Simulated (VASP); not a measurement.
# CdSe (F-43m) in VASP: single point with PBE

Aim: the single point of CdSe with PBE.

All numbers are computed with VASP 6.6.1; they aren't measurements. Logs are shortened: lines on timing, memory, paths and dates and some standing lists are left out, and cuts for length are marked.

## 1. The cell of the first run

Symmetry: F-43m, No. 216, cubic system. Conventional cell: a = 6.196 Å, b = 6.196 Å, c = 6.196 Å, α = 90.00°, β = 90.00°, γ = 90.00°. Cd (site symmetry -43m) has 4 Se at 2.68 Å within 3.5 Å. Se (site symmetry -43m) has 4 Cd at 2.68 Å within 3.5 Å.

## 2. Single point, PBE

Input file INCAR:

```
PREC = Accurate
ENCUT = 500
EDIFF = 1E-6
ISMEAR = 0
SIGMA = 0.02
LREAL = F
LASPH = T
NELM = 120
ALGO = Normal
ISIF = 2
LWAVE = F
LCHARG = F
GGA = PE
NBANDS = 16
GGA_COMPAT = F
```

Input file KPOINTS:

```
regular mesh
0
Gamma
  10 10 10
```

Input file POSCAR:

```
CdSe
1.0
    0.0000000000      3.0982011267      3.0982011267
    3.0982011267      0.0000000000      3.0982011267
    3.0982011267      3.0982011267      0.0000000000
Cd Se
1 1
Direct
    0.0000000000      0.0000000000      0.0000000000
    0.2500000000      0.2500000000      0.2500000000
```

Potentials or basis: VASP PAW PBE potentials, release 64 (Cd, Se).

The run is started by

```sh
$ cat potpaw_PBE.64/Cd/POTCAR potpaw_PBE.64/Se/POTCAR > POTCAR
$ mpirun -np 1 vasp_std > vasp.out
```

OUTCAR:

```text
PREC = Accurate
   ENCUT = 500
   EDIFF = 1E-6
   ISMEAR = 0
   LREAL = F
   LASPH = T
   NELM = 120
   ISIF = 2
   GGA = PE

 ion  position               nearest neighbor table
   1  0.000  0.000  0.000-   2 2.68   2 2.68   2 2.68   2 2.68
   2  0.250  0.250  0.250-   1 2.68   1 2.68   1 2.68   1 2.68

  LATTYP: Found a face centered cubic cell.
 ALAT       =     6.1964022534

  Lattice vectors:

 A1 = (   0.0000000000,   3.0982011267,   3.0982011267)
 A2 = (   3.0982011267,   0.0000000000,   3.0982011267)
 A3 = (   3.0982011267,   3.0982011267,   0.0000000000)

Analysis of symmetry for initial positions (statically):
=====================================================================
 Subroutine PRICEL returns:
 Original cell was already a primitive cell.

 Routine SETGRP: Setting up the symmetry group for a
 face centered cubic supercell.

 Subroutine GETGRP returns: Found 24 space group operations
 (whereof 24 operations were pure point group operations)
 out of a pool of 48 trial point group operations.

The static configuration has the point symmetry T_d .

Analysis of symmetry for dynamics (positions and initial velocities):
=====================================================================
 Subroutine PRICEL returns:
 Original cell was already a primitive cell.

 Routine SETGRP: Setting up the symmetry group for a
 face centered cubic supercell.

 Subroutine GETGRP returns: Found 24 space group operations
 (whereof 24 operations were pure point group operations)
 out of a pool of 48 trial point group operations.

The dynamic configuration has the point symmetry T_d .

 Subroutine INISYM returns: Found 24 space group operations
 (whereof 24 operations are pure point group operations),
 and found     1 'primitive' translations

----------------------------------------------------------------------------------------

                                     Primitive cell

  volume of cell :      59.4783

  direct lattice vectors                    reciprocal lattice vectors
     0.000000000  3.098201127  3.098201127    -0.161383971  0.161383971  0.161383971
     3.098201127  0.000000000  3.098201127     0.161383971 -0.161383971  0.161383971
     3.098201127  3.098201127  0.000000000     0.161383971  0.161383971 -0.161383971

  length of vectors
     4.381518052  4.381518052  4.381518052     0.279525237  0.279525237  0.279525237

  position of ions in fractional coordinates (direct lattice)
     0.000000000  0.000000000  0.000000000
     0.250000000  0.250000000  0.250000000

[... 76 lines left out ...]
   EDIFF  = 0.1E-05   stopping-criterion for ELM
   LREAL  =      F    real-space projection
   EDIFFG = 0.1E-04   stopping-criterion for IOM
   NSW    =      0    number of steps for IOM
   IBRION =     -1    ionic relax: 0-MD 1-quasi-New 2-CG
   NFREE  =      0    steps in history (QN), initial steepest desc. (CG)
   ISIF   =      2    stress and relaxation
   ISYM   =      2    0-nonsym 1-usesym 2-fastsym
   POTIM  = 0.5000    time-step for ionic-motion
   TEBEG  =    0.0;   TEEND  =   0.0 temperature during run
   PSTRESS=    0.0 pullay stress
   NELECT =      18.0000    total number of electrons
   NUPDOWN=      -1.0000    fix difference up-down
   EMIN   =  10.00;   EMAX   =-10.00  energy-range for DOS
   EFERMI =   0.00;   METHOD = LEGACY
   ISMEAR =     0;   SIGMA  =   0.02  broadening in eV -4-tet -1-fermi 0-gaus
   EFERMI_NEDOS =   21; number of points for ismear=-14 and -15
   IALGO  =     38    algorithm
   IMIX   =      4    mixing-type and parameters
     AMIX     =   0.40;   BMIX     =  1.00
     AMIX_MAG =   1.60;   BMIX_MAG =  1.00
  volume/ion in A,a.u.               =      29.74       200.69
  Fermi-wavevector in a.u.,A,eV,Ry     =   1.099122  2.077040 16.436791  1.208070
  Thomas-Fermi vector in A             =   2.235512
   LORBIT       =      0    0 simple, 1 ext, 2 COOP (PROOUT), +10 PAW based schemes
   GGA     = PE    functional components
   LHFCALC =     F    Hartree Fock is set to
   AEXX    =    0.0000 exact exchange contribution
   IVDW    =     0    specifies the selected vdW correction
   LEPSILON=     F    determine dielectric tensor
   LRPA    =     F    only Hartree local field effects (RPA)
 non-spin polarized calculation
 Gauss-broadening in eV      SIGMA  =   0.02
  energy-cutoff  :      500.00
  volume of cell :       59.48
 maximum number of plane-waves:      1524
   NGX = 15   NGY = 15   NGZ = 15

 number of electron      18.0000007 magnetization

 Free energy of the ion-electron system (eV)
  ---------------------------------------------------
  ext. energy  EPLUGINS =         0.00000000
  ---------------------------------------------------
  free energy    TOTEN  =        -5.49989539 eV

  energy without entropy =       -5.49989539  energy(sigma->0) =       -5.49989539

 E-fermi :   0.6266     XC(G=0):  -8.6349

 val. band max:        0.5139966646   @ k =   0.0000   0.0000   0.0000
 cond. band min:       1.0072648677   @ k =   0.0000   0.0000   0.0000
 fundamental gap:      0.4932682031
 Fermi energy:         0.6266204249

 k-point     1 :       0.0000    0.0000    0.0000
  band No.  band energies     occupation
      1     -11.7826      2.00000
      2      -7.2477      2.00000
      3      -7.2477      2.00000
      4      -7.2477      2.00000
      5      -6.9302      2.00000
      6      -6.9302      2.00000
[... 433 lines left out ...]
      3      -7.0823      2.00000
      4      -7.0364      2.00000
      5      -6.8926      2.00000
      6      -6.7782      2.00000
[... 8 lines left out ...]
     15      12.5890      0.00000
     16      13.8697      0.00000

 [... further k-points ...]

------------------------ aborting loop because EDIFF is reached ----------------------------------------

  FORCE on cell =-STRESS in cart. coord.  units (eV):
  Direction    XX          YY          ZZ          XY          YZ          ZX
  --------------------------------------------------------------------------------------
  -------------------------------------------------------------------------------------
  Total        0.0870770      0.0870770      0.0870770     -0.0000000      0.0000000      0.0000000
  in kB        2.3456081      2.3456081      2.3456081     -0.0000000      0.0000000      0.0000000
  external PRESSURE =       2.3456081 kB  Pullay stress =       0.0000000 kB

 VOLUME and BASIS-vectors are now :
 -----------------------------------------------------------------------------
  energy-cutoff  :      500.00
  volume of cell :       59.48
      direct lattice vectors                 reciprocal lattice vectors
     0.000000000  3.098201127  3.098201127    -0.161383971  0.161383971  0.161383971
     3.098201127  0.000000000  3.098201127     0.161383971 -0.161383971  0.161383971
     3.098201127  3.098201127  0.000000000     0.161383971  0.161383971 -0.161383971

 POSITION                                       TOTAL-FORCE (eV/Angst)
 -----------------------------------------------------------------------------------
      0.00000      0.00000      0.00000         0.000000      0.000000      0.000000
      1.54910      1.54910      1.54910        -0.000000     -0.000000     -0.000000
 -----------------------------------------------------------------------------------
    total drift:                                0.000000      0.000000      0.000000

  FREE ENERGIE OF THE ION-ELECTRON SYSTEM (eV)
  ---------------------------------------------------
  free  energy   TOTEN  =        -5.4998953903 eV

  energy  without entropy=       -5.4998953903  energy(sigma->0) =       -5.49989539
```

OSZICAR:

```text
N       E                     dE             d eps       ncg     rms          rms(c)
DAV:   1     0.103693381535E+03    0.10369E+03   -0.84945E+03  1520   0.967E+02
DAV:   2    -0.190560322977E+01   -0.10560E+03   -0.10028E+03  1792   0.243E+02
DAV:   3    -0.586732746069E+01   -0.39617E+01   -0.39541E+01  1792   0.489E+01
DAV:   4    -0.588395509007E+01   -0.16628E-01   -0.16627E-01  1944   0.317E+00
DAV:   5    -0.588406240051E+01   -0.10731E-03   -0.10731E-03  1824   0.222E-01    0.553E+00
DAV:   6    -0.551923271525E+01    0.36483E+00   -0.55817E-01  2224   0.852E+00    0.447E+00
DAV:   7    -0.549865117340E+01    0.20582E-01   -0.13551E-01  1760   0.243E+00    0.197E+00
DAV:   8    -0.549955193967E+01   -0.90077E-03   -0.12147E-02  1752   0.131E+00    0.240E-01
DAV:   9    -0.549977447589E+01   -0.22254E-03   -0.13404E-03  1848   0.447E-01    0.489E-02
DAV:  10    -0.549984383449E+01   -0.69359E-04   -0.14793E-04  1896   0.147E-01    0.444E-02
DAV:  11    -0.549989562293E+01   -0.51788E-04   -0.84314E-05  1808   0.571E-02    0.174E-02
DAV:  12    -0.549989539032E+01    0.23261E-06   -0.13944E-06  1696   0.126E-02
   1 F= -.54998954E+01 E0= -.54998954E+01  d E =-.572730E-18
```

Run time: 24 s. Hardware: 1 thread of Intel Xeon 8481C, shared host; peak memory 0.2 GiB.

What came out:

```yaml
Free_energy: -5.4999 eV
Pressure: 0.2 GPa
Band_gap_on_the_k_mesh: 0.49 eV
```

Caveat: semilocal functionals underestimate gaps, and a narrow one can read as zero.
